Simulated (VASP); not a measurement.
# Sc3TlB (Pm-3m) in VASP: single point with LDA

Aim: the single point of Sc3TlB with LDA.

All numbers are computed with VASP 6.6.1; they aren't measurements. Logs are shortened: lines on timing, memory, paths and dates and some standing lists are left out, and cuts for length are marked.

### 1 The cell of the first run

It takes space group Pm-3m (No. 221, cubic). The conventional cell has a = 4.520 Å, b = 4.520 Å, c = 4.520 Å, α = 90.00°, β = 90.00°, γ = 90.00°. Sc (site symmetry 4/mmm) has 2 B at 2.26 Å within 3.0 Å. Tl (site symmetry m-3m) has 12 Sc at 3.20 Å and 8 B at 3.91 Å within 4.2 Å. B (site symmetry m-3m) has 6 Sc at 2.26 Å within 3.0 Å.

### 2 Single point, LDA

POSCAR reads:

```
Sc3TlB
1.0
    4.5200000000      0.0000000000      0.0000000000
    0.0000000000      4.5200000000      0.0000000000
    0.0000000000      0.0000000000      4.5200000000
Sc Tl B
3 1 1
Direct
    0.0000000000      0.5000000000      0.5000000000
    0.5000000000      0.0000000000      0.5000000000
    0.5000000000      0.5000000000      0.0000000000
    0.0000000000      0.0000000000      0.0000000000
    0.5000000000      0.5000000000      0.5000000000
```

INCAR.step1 reads:

```
SYSTEM = Sc3TlB
ALGO = Normal ; EDIFF = 1E-6
ENCUT = 420 ; GGA_COMPAT = .FALSE.
ISIF = 2 ; ISMEAR = -1
LASPH = .TRUE. ; LCHARG = .TRUE.
LMAXMIX = 4 ; LORBIT = 11
LREAL = .FALSE. ; LWAVE = .FALSE.
NBANDS = 32 ; NEDOS = 2001
NELM = 120 ; PREC = Accurate
SIGMA = 0.1
```

KPOINTS.step1 reads:

```
k-points
0
G
  3 3 3
  0 0 0
```

INCAR.step2 reads:

```
SYSTEM = Sc3TlB
ALGO = Normal ; EDIFF = 1E-6
ENCUT = 420 ; GGA_COMPAT = .FALSE.
ICHARG = 11 ; ISIF = 2
ISMEAR = -5 ; LASPH = .TRUE.
LCHARG = .FALSE. ; LMAXMIX = 4
LORBIT = 11 ; LREAL = .FALSE.
LWAVE = .FALSE. ; NBANDS = 32
NEDOS = 2001 ; NELM = 120
PREC = Accurate ; SIGMA = 0.1
```

KPOINTS.step2 reads:

```
k-points
0
G
  5 5 5
  0 0 0
```

Potentials or basis: VASP PAW LDA potentials, release 64 (Sc_sv, Tl_d, B).

Run with:

```sh
$ cat potpaw_LDA.64/Sc_sv/POTCAR potpaw_LDA.64/Tl_d/POTCAR potpaw_LDA.64/B/POTCAR > POTCAR
$ cp INCAR.step1 INCAR
$ cp KPOINTS.step1 KPOINTS
$ mpirun -np 1 vasp_std > vasp.out
$ cp INCAR.step2 INCAR
$ cp KPOINTS.step2 KPOINTS
$ mpirun -np 1 vasp_std > vasp.out
```

OUTCAR:

```text
SYSTEM = Sc3TlB
   EDIFF = 1E-6
   ENCUT = 420
   ICHARG = 11
   ISIF = 2
   ISMEAR = -5
   LASPH = .TRUE.
   LORBIT = 11
   LREAL = .FALSE.
   NELM = 120
   PREC = Accurate

 ion  position               nearest neighbor table
   1  0.000  0.500  0.500-   5 2.26   5 2.26   4 3.20   2 3.20   3 3.20   4 3.20   2 3.20   4 3.20
                             4 3.20   2 3.20   3 3.20   3 3.20   3 3.20   2 3.20
   2  0.500  0.000  0.500-   5 2.26   5 2.26   4 3.20   1 3.20   3 3.20   4 3.20   1 3.20   3 3.20
                             3 3.20   3 3.20   1 3.20   4 3.20   4 3.20   1 3.20
   3  0.500  0.500  0.000-   5 2.26   5 2.26   4 3.20   1 3.20   1 3.20   2 3.20   2 3.20   2 3.20
                             4 3.20   2 3.20   1 3.20   4 3.20   1 3.20   4 3.20
   4  0.000  0.000  0.000-   1 3.20   2 3.20   3 3.20   1 3.20   2 3.20   1 3.20   3 3.20   1 3.20
                             2 3.20   3 3.20   2 3.20   3 3.20
   5  0.500  0.500  0.500-   1 2.26   2 2.26   3 2.26   3 2.26   2 2.26   1 2.26

  LATTYP: Found a simple cubic cell.
 ALAT       =     4.5200000000

  Lattice vectors:

 A1 = (   4.5200000000,   0.0000000000,   0.0000000000)
 A2 = (   0.0000000000,   4.5200000000,   0.0000000000)
 A3 = (   0.0000000000,   0.0000000000,   4.5200000000)

Analysis of symmetry for initial positions (statically):
=====================================================================
 Subroutine PRICEL returns:
 Original cell was already a primitive cell.

 Routine SETGRP: Setting up the symmetry group for a
 simple cubic supercell.

 Subroutine GETGRP returns: Found 48 space group operations
 (whereof 48 operations were pure point group operations)
 out of a pool of 48 trial point group operations.

The static configuration has the point symmetry O_h .

Analysis of symmetry for dynamics (positions and initial velocities):
=====================================================================
 Subroutine PRICEL returns:
 Original cell was already a primitive cell.

 Routine SETGRP: Setting up the symmetry group for a
 simple cubic supercell.

 Subroutine GETGRP returns: Found 48 space group operations
 (whereof 48 operations were pure point group operations)
 out of a pool of 48 trial point group operations.

The dynamic configuration has the point symmetry O_h .

 Subroutine INISYM returns: Found 48 space group operations
 (whereof 48 operations are pure point group operations),
 and found     1 'primitive' translations

[... 98 lines left out ...]
   NELECT =      49.0000    total number of electrons
   NUPDOWN=      -1.0000    fix difference up-down
   EMIN   =  10.00;   EMAX   =-10.00  energy-range for DOS
   EFERMI =   0.00;   METHOD = LEGACY
   ISMEAR =    -5;   SIGMA  =   0.10  broadening in eV -4-tet -1-fermi 0-gaus
   EFERMI_NEDOS =   21; number of points for ismear=-14 and -15
   IALGO  =     38    algorithm
   IMIX   =      4    mixing-type and parameters
     AMIX     =   0.40;   BMIX     =  1.00
     AMIX_MAG =   1.60;   BMIX_MAG =  1.00
  volume/ion in A,a.u.               =      18.47       124.64
  Fermi-wavevector in a.u.,A,eV,Ry     =   1.325364  2.504574 23.899845  1.756589
  Thomas-Fermi vector in A             =   2.454830
   LORBIT       =     11    0 simple, 1 ext, 2 COOP (PROOUT), +10 PAW based schemes
   GGA     = CA    functional components
   LHFCALC =     F    Hartree Fock is set to
   AEXX    =    0.0000 exact exchange contribution
   IVDW    =     0    specifies the selected vdW correction
   LEPSILON=     F    determine dielectric tensor
   LRPA    =     F    only Hartree local field effects (RPA)
 non-spin polarized calculation
 Fermi weights with tetrahedron method with Bloechl corrections
  energy-cutoff  :      420.00
  volume of cell :       92.35
 maximum number of plane-waves:      1839
 NGX is ok and might be reduce to    30

 number of electron      49.0000045 magnetization

 Free energy of the ion-electron system (eV)
  ---------------------------------------------------
  ext. energy  EPLUGINS =         0.00000000
  ---------------------------------------------------
  free energy    TOTEN  =       -32.50953241 eV

  energy without entropy =      -32.50953241  energy(sigma->0) =      -32.50953241

 E-fermi :   4.9959     XC(G=0): -11.1067

 val. band max:        5.1240903926   @ k =   0.0000   0.0000   0.0000
 cond. band min:       5.0214476360   @ k =   0.2000   0.2000   0.0000
 fundamental gap:     -0.1026427565
 Fermi energy:         4.9959270445

 k-point     1 :       0.0000    0.0000    0.0000
  band No.  band energies     occupation
      1     -42.9790      2.00000
      2     -42.8907      2.00000
      3     -42.8907      2.00000
      4     -22.1467      2.00000
      5     -22.1467      2.00000
      6     -22.1467      2.00000
[... 339 lines left out ...]
     31       7.3840      0.00000
     32       8.5545      0.00000

------------------------ aborting loop because EDIFF is reached ----------------------------------------

  FORCE on cell =-STRESS in cart. coord.  units (eV):
  Direction    XX          YY          ZZ          XY          YZ          ZX
  --------------------------------------------------------------------------------------
  -------------------------------------------------------------------------------------
  Total        1.8905719      1.8905719      1.8905719      0.0000000      0.0000000      0.0000000
  in kB       32.8011050     32.8011050     32.8011050      0.0000000      0.0000000      0.0000000
  external PRESSURE =      32.8011050 kB  Pullay stress =       0.0000000 kB

 VOLUME and BASIS-vectors are now :
 -----------------------------------------------------------------------------
  energy-cutoff  :      420.00
  volume of cell :       92.35
      direct lattice vectors                 reciprocal lattice vectors
     4.520000000  0.000000000  0.000000000     0.221238938  0.000000000  0.000000000
     0.000000000  4.520000000  0.000000000     0.000000000  0.221238938  0.000000000
     0.000000000  0.000000000  4.520000000     0.000000000  0.000000000  0.221238938

 POSITION                                       TOTAL-FORCE (eV/Angst)
 -----------------------------------------------------------------------------------
      0.00000      2.26000      2.26000         0.000000      0.000000      0.000000
      2.26000      0.00000      2.26000         0.000000      0.000000      0.000000
      2.26000      2.26000      0.00000         0.000000      0.000000      0.000000
      0.00000      0.00000      0.00000         0.000000      0.000000      0.000000
      2.26000      2.26000      2.26000         0.000000      0.000000      0.000000
 -----------------------------------------------------------------------------------
    total drift:                                0.000000      0.000000     -0.000000

  FREE ENERGIE OF THE ION-ELECTRON SYSTEM (eV)
  ---------------------------------------------------
  free  energy   TOTEN  =       -32.5095324056 eV

  energy  without entropy=      -32.5095324056  energy(sigma->0) =      -32.50953241

 total charge

# of ion       s       p       d       tot
------------------------------------------
    1        2.243   6.198   1.125   9.565
    2        2.243   6.198   1.125   9.565
    3        2.243   6.198   1.125   9.565
    4        1.025   0.848   9.559  11.432
    5        0.780   1.158   0.000   1.938
--------------------------------------------------
tot          8.533  20.600  12.933  42.066
```

OSZICAR.step1:

```text
N       E                     dE             d eps       ncg     rms          rms(c)
DAV:   1     0.737261897293E+03    0.73726E+03   -0.19451E+04   264   0.137E+03
DAV:   2     0.213347724903E+02   -0.71593E+03   -0.70338E+03   360   0.640E+02
DAV:   3    -0.390781705273E+02   -0.60413E+02   -0.57905E+02   432   0.229E+02
DAV:   4    -0.415730733962E+02   -0.24949E+01   -0.24632E+01   416   0.422E+01
DAV:   5    -0.416267216167E+02   -0.53648E-01   -0.53609E-01   400   0.857E+00    0.186E+01
DAV:   6    -0.327141153301E+02    0.89126E+01   -0.47847E+01   376   0.378E+01    0.448E+00
DAV:   7    -0.325575792771E+02    0.15654E+00   -0.13088E+00   392   0.843E+00    0.263E+00
DAV:   8    -0.324752434761E+02    0.82336E-01   -0.12659E-01   416   0.279E+00    0.878E-01
DAV:   9    -0.324694325023E+02    0.58110E-02   -0.96173E-03   424   0.845E-01    0.212E-01
DAV:  10    -0.324693643005E+02    0.68202E-04   -0.10447E-03   392   0.337E-01    0.519E-02
DAV:  11    -0.324693695842E+02   -0.52837E-05   -0.23679E-04   432   0.107E-01    0.198E-02
DAV:  12    -0.324693600932E+02    0.94910E-05   -0.70219E-05   432   0.535E-02    0.669E-03
DAV:  13    -0.324693592149E+02    0.87831E-06   -0.50460E-06   304   0.174E-02
   1 F= -.32469359E+02 E0= -.32375755E+02  d E =-.187209E+00
```

Wall time 34 s (1 thread of Intel Xeon 8481C, shared host); peak memory 0.15 GiB.

What came out:

- Valence electrons inside the program's atomic spheres: Sc 9.56; Tl 11.43; B 1.94

Levels at points of the mesh, in eV from the Fermi level:
```tsv
k point	band 21	band 22	band 23	band 24	band 25	band 26	band 27	band 28	band 29	band 30
(0.00, 0.00, 0.00)	0.13	0.13	0.25	0.25	0.44	0.44	0.44	3.19	3.19	3.19
```

Caveat: the k points lie up to 0.46 Å⁻¹ apart; spin-orbit coupling is left out, which moves the levels of the heavy elements.
